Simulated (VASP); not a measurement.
Here is a VASP 6.6.1 calculation.

INCAR

```
SYSTEM = InRu3
ALGO = Normal
EDIFF = 1E-6
EDIFFG = -0.04
ENCUT = 600
GGA = PE
IBRION = 2
ISIF = 3
ISMEAR = 0
LASPH = .True.
LCHARG = .False.
LREAL = .False.
LWAVE = .False.
NELM = 80
NSW = 90
PREC = Accurate
SIGMA = 0.1
```

Contents of KPOINTS:

```
k-points
0
Gamma
  3 3 3
  0 0 0
```

POSCAR

```
InRu3
1.0
    3.3352251000      1.9255931100      4.0816825200
   -3.3352251000      1.9255931100      4.0816825200
    0.0000000000     -3.8511862200      4.0816825200
In Ru
2 6
Direct
    0.0000000000      0.0000000000      0.0000000000
    0.5000000000      0.5000000000      0.5000000000
    0.6515759800      0.8484240200      0.2500000000
    0.2500000000      0.6515759800      0.8484240200
    0.8484240200      0.2500000000      0.6515759800
    0.3484240200      0.1515759800      0.7500000000
    0.7500000000      0.3484240200      0.1515759800
    0.1515759800      0.7500000000      0.3484240200
```

Potentials or basis: VASP PAW PBE potentials, release 64 (In_d, Ru_pv).

The run is started by

```bash
$ cat potpaw_PBE.64/In_d/POTCAR potpaw_PBE.64/Ru_pv/POTCAR > POTCAR
$ mpirun -np 1 vasp_std > vasp.out
```

Q: What does it give for the space group after relaxing (to 0.1 Å)?

A: R-3c (No. 167).

Q: What does it give for the relaxed cell?

A: a = 5.045 Å, b = 5.045 Å, c = 5.045 Å, α = 94.97°, β = 94.97°, γ = 94.97°.

Q: Estimate the relaxed volume.

A: 15.86 Å³/atom.

Final structure:
```yaml
crystal:
  lattice:
    - [3.71839, 2.14681, 2.64855]
    - [-3.71839, 2.14681, 2.64855]
    - [0.00000, -4.29363, 2.64855]
  atoms:
    - { symbol: In, position: [0.00000, 0.00000, 0.00000] }
    - { symbol: In, position: [0.50000, 0.50000, 0.50000] }
    - { symbol: Ru, position: [0.54158, 0.95842, 0.25000] }
    - { symbol: Ru, position: [0.25000, 0.54158, 0.95842] }
    - { symbol: Ru, position: [0.95842, 0.25000, 0.54158] }
    - { symbol: Ru, position: [0.45842, 0.04158, 0.75000] }
    - { symbol: Ru, position: [0.75000, 0.45842, 0.04158] }
    - { symbol: Ru, position: [0.04158, 0.75000, 0.45842] }
```

Caveat: the k points lie up to 0.42 Å⁻¹ apart in the final cell; the volume moved by over 15 % at a fixed basis, so the end points are rough.

A run of the PBE cell relaxation behind this (8 atoms in its input) took 24 min of wall time on one MPI rank of Intel Xeon Platinum 8488C (Sapphire Rapids). The host was shared, so the time is rough.
